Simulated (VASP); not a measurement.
A run of VASP 6.6.1:

INCAR

```
SYSTEM = MoRu3W
PREC     = Accurate       ! precision mode
ENCUT    = 500            ! plane-wave cutoff, eV
EDIFF    = 1E-6           ! SCF threshold, eV
ISMEAR   = 0              ! smearing method
SIGMA    = 0.2            ! smearing width, eV
LREAL    = .False.        ! projectors in reciprocal space
LASPH    = .True.         ! aspherical terms in the spheres
NELM     = 120            ! most SCF steps
ALGO     = Normal         ! electronic algorithm
ISIF     = 2              ! what is computed and relaxed
LWAVE    = .False.        ! write WAVECAR
LCHARG   = .True.         ! write CHGCAR
GGA      = PE             ! functional
LELF     = .True.         ! ELF
LVHAR    = .True.       
NBANDS   = 81             ! bands
GGA_COMPAT= .False.
```

The input KPOINTS:

```
regular mesh
0
Gamma
  6 6 4
  0 0 0
```

The input POSCAR:

```
MoRu3W
1.0
    0.0000000000      4.5286607307      0.0000000000
    0.0000000000      0.0000000000      4.5286607307
    9.0573214615      0.0000000000      0.0000000000
Mo Ru W
2 6 2
Direct
    0.5000000000      0.5000000000      0.2500000000
    0.5000000000      0.5000000000      0.7500000000
    0.5000000000      0.5000000000      0.0000000000
    0.5000000000      0.5000000000      0.5000000000
    0.0000000000      0.5000000000      0.2500000000
    0.0000000000      0.5000000000      0.7500000000
    0.5000000000      0.0000000000      0.2500000000
    0.5000000000      0.0000000000      0.7500000000
    0.0000000000      1.0000000000      0.5000000000
    0.0000000000      1.0000000000      0.0000000000
```

Potentials or basis: VASP PAW PBE potentials, release 64 (Mo_sv, Ru_pv, W_sv).

Run with:

```console
$ cat potpaw_PBE.64/Mo_sv/POTCAR potpaw_PBE.64/Ru_pv/POTCAR potpaw_PBE.64/W_sv/POTCAR > POTCAR
$ mpirun -np 1 vasp_std > vasp.out
```

Hardware: 1 thread of Oxide Virtual Turin-like Processor, on a shared host.

**Question.** Estimate the wall time of this run.

**Answer.** Run time: 12 min on 1 thread of Oxide Virtual Turin-like Processor, on a shared host, peak memory 0.47 GiB. Counts: scf iterations 19, k points 30.
